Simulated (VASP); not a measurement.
# Al (Fm-3m) in VASP: notebook, part 2 of 2

VASP 6.6.1. Earlier steps stand in the parts before.

## Step 3: Single point, PBEsol+D3(BJ)

Contents of INCAR:

```
SYSTEM = Al
  PREC = Accurate
  ENCUT = 500
  EDIFF = 1E-6
  ISMEAR = 0
  SIGMA = 0.1
  LREAL = .False.
  LASPH = .True.
  NELM = 120
  ALGO = Normal
  ISIF = 2
  LWAVE = .False.
  LCHARG = .False.
  GGA = PS
  IVDW = 12
  NBANDS = 8
  GGA_COMPAT = .False.
```

Contents of KPOINTS:

```
regular mesh
0
Gamma
  8 8 8
  0 0 0
```

Contents of POSCAR:

```
Al
1.0
    0.0000000000      2.0100000000      2.0100000000
    2.0100000000      0.0000000000      2.0100000000
    2.0100000000      2.0100000000      0.0000000000
Al
1
Direct
    0.0000000000      0.0000000000      0.0000000000
```

Potentials or basis: VASP PAW PBE potentials, release 64 (Al).

Run with:

```sh
> cat potpaw_PBE.64/Al/POTCAR > POTCAR
> mpirun -np 1 vasp_std > vasp.out
```

OUTCAR:

```text
SYSTEM = Al
   PREC = Accurate
   ENCUT = 500
   EDIFF = 1E-6
   ISMEAR = 0
   LREAL = .False.
   LASPH = .True.
   NELM = 120
   ISIF = 2
   GGA = PS
   IVDW = 12
 IVDW          = 12

 ion  position               nearest neighbor table
   1  0.000  0.000  0.000-

  LATTYP: Found a face centered cubic cell.
 ALAT       =     4.0200000000

  Lattice vectors:

 A1 = (   0.0000000000,   2.0100000000,   2.0100000000)
 A2 = (   2.0100000000,   0.0000000000,   2.0100000000)
 A3 = (   2.0100000000,   2.0100000000,   0.0000000000)

Analysis of symmetry for initial positions (statically):
[... 444 lines left out ...]

------------------------ aborting loop because EDIFF is reached ----------------------------------------

 Edisp (eV)   -0.32257

 E8    (eV) :    -0.2172

  FORCE on cell =-STRESS in cart. coord.  units (eV):
  Direction    XX          YY          ZZ          XY          YZ          ZX
  --------------------------------------------------------------------------------------
  -------------------------------------------------------------------------------------
  Total      -0.33801    -0.33801    -0.33801     0.00000    -0.00000     0.00000
  in kB     -33.34447   -33.34447   -33.34447     0.00000    -0.00000     0.00000
  external pressure =      -33.34 kB  Pullay stress =        0.00 kB

 VOLUME and BASIS-vectors are now :
 -----------------------------------------------------------------------------
  energy-cutoff  :      500.00
  volume of cell :       16.24
      direct lattice vectors                 reciprocal lattice vectors
     0.000000000  2.010000000  2.010000000    -0.248756219  0.248756219  0.248756219
     2.010000000  0.000000000  2.010000000     0.248756219 -0.248756219  0.248756219
     2.010000000  2.010000000  0.000000000     0.248756219  0.248756219 -0.248756219

 POSITION                                       TOTAL-FORCE (eV/Angst)
 -----------------------------------------------------------------------------------
      0.00000      0.00000      0.00000         0.000000      0.000000      0.000000
 -----------------------------------------------------------------------------------
    total drift:                               -0.000000     -0.000000      0.000000

  FREE ENERGIE OF THE ION-ELECTRON SYSTEM (eV)
  ---------------------------------------------------
  free  energy   TOTEN  =        -4.4098420778 eV

  energy  without entropy=       -4.4066952678  energy(sigma->0) =       -4.40826867
```

OSZICAR:

```text
N       E                     dE             d eps       ncg     rms          rms(c)
DAV:   1    -0.256423439439E+01   -0.25642E+01   -0.78703E+02   464   0.194E+02
DAV:   2    -0.410697172373E+01   -0.15427E+01   -0.15401E+01   648   0.199E+01
DAV:   3    -0.411558136723E+01   -0.86096E-02   -0.86093E-02   592   0.165E+00
DAV:   4    -0.411561351724E+01   -0.32150E-04   -0.32150E-04   688   0.817E-02
DAV:   5    -0.411561355582E+01   -0.38574E-07   -0.38560E-07   608   0.186E-03    0.142E+00
DAV:   6    -0.409873665561E+01    0.16877E-01   -0.20044E-03   624   0.189E-01    0.811E-01
DAV:   7    -0.408728645093E+01    0.11450E-01   -0.55412E-03   576   0.303E-01    0.171E-01
DAV:   8    -0.408727129021E+01    0.15161E-04   -0.20610E-05   656   0.308E-02    0.792E-03
DAV:   9    -0.408727059306E+01    0.69714E-06   -0.37593E-07   688   0.286E-03
   1 F= -.44098421E+01 E0= -.44082687E+01  d E =-.314681E-02
```

Wall time 2.9 s (1 thread of Intel Xeon 8481C, shared host); peak memory 0.14 GiB.

What came out:

| Item | Value |
| --- | --- |
| Free energy | -4.4098 eV |
| Pressure | -3.3 GPa |
| Band gap on the k mesh | zero (an odd number of electrons rules out a gap without spin polarisation) |
| Dispersion energy per atom | -0.323 eV |

Levels at points of the mesh, in eV from the Fermi level:
| k point | band 1 | band 2 | band 3 | band 4 | band 5 |
| --- | --- | --- | --- | --- | --- |
| (0.00, 0.00, 0.00) | -11.29 | 12.63 | 12.63 | 12.63 | 14.24 |
| (0.50, 0.00, 0.00) | -4.71 | -4.45 | 11.45 | 11.45 | 11.51 |
| (0.50, 0.50, 0.00) | -3.01 | -1.66 | 5.21 | 5.61 | 5.61 |

Caveat: the cell stands under tension; the PAW data sets were made with another functional, which shifts forces and pressure a little.

## Step 4: Single point, PBEsol+D3(BJ)

This run uses another cell than the first one, of 15.55 Å³/atom.

Contents of INCAR:

```
SYSTEM = Al
PREC = Accurate
ENCUT = 500
EDIFF = 1E-6
ISMEAR = 0
SIGMA = 0.1
LREAL = .FALSE.
LASPH = .TRUE.
NELM = 120
ALGO = Normal
ISIF = 2
LWAVE = .FALSE.
LCHARG = .FALSE.
GGA = PS
IVDW = 12
NBANDS = 8
GGA_COMPAT = .FALSE.
```

Contents of KPOINTS:

```
Automatic mesh
0
G
  18 18 18
  0 0 0
```

Contents of POSCAR:

```
Al
1.0
    0.0000000000      1.9809156625      1.9809156625
    1.9809156625      0.0000000000      1.9809156625
    1.9809156625      1.9809156625      0.0000000000
Al
1
Direct
    0.0000000000      0.0000000000      0.0000000000
```

Run with:

```sh
> cat potpaw_PBE.64/Al/POTCAR > POTCAR
> mpirun -np 1 vasp_std > vasp.out
```

Wall time 9.4 s (1 thread of Intel Xeon 8481C, shared host); peak memory 0.14 GiB.

Results (log left out):

| Item | Value |
| --- | --- |
| Free energy | -4.4209 eV |
| Pressure | 0.1 GPa |
| Band gap on the k mesh | zero (an odd number of electrons rules out a gap without spin polarisation) |
| Dispersion energy per atom | -0.337 eV |

Levels at points of the mesh, in eV from the Fermi level:
| k point | band 1 | band 2 | band 3 | band 4 |
| --- | --- | --- | --- | --- |
| (0.00, 0.00, 0.00) | -11.54 | 12.93 | 12.93 | 12.93 |
| (0.50, 0.00, 0.00) | -4.83 | -4.45 | 11.72 | 11.72 |
| (0.50, 0.50, 0.00) | -3.06 | -1.62 | 5.27 | 5.88 |

Caveat: the PAW data sets were made with another functional, which shifts forces and pressure a little.

## Step 5: The runs side by side

| task | cell | k mesh | gap on the mesh (eV) | pressure (GPa) |
| --- | --- | --- | --- | --- |
| relaxation of cell and atoms | relaxed from a = 2.843 Å, angles 60.0°, 1 atom | 18 × 18 × 18 | none | 0.0 |
| single point | a = 2.843 Å, angles 60.0°, 1 atom | 8 × 8 × 8 | none | -3.3 |
| single point | a = 2.801 Å, angles 60.0°, 1 atom | 18 × 18 × 18 | none | 0.1 |

Alike in all rows: level PBEsol+D3(BJ); potentials or basis VASP PAW PBE potentials, release 64 (Al); no spin polarisation; cutoff (eV) 500; smearing gaussian 0.1 eV.

Caveats: the PAW data sets were made with another functional, which shifts forces and pressure a little; the cell stands under tension (at least some runs).

Absolute energies hang on the potentials; compare differences alone.
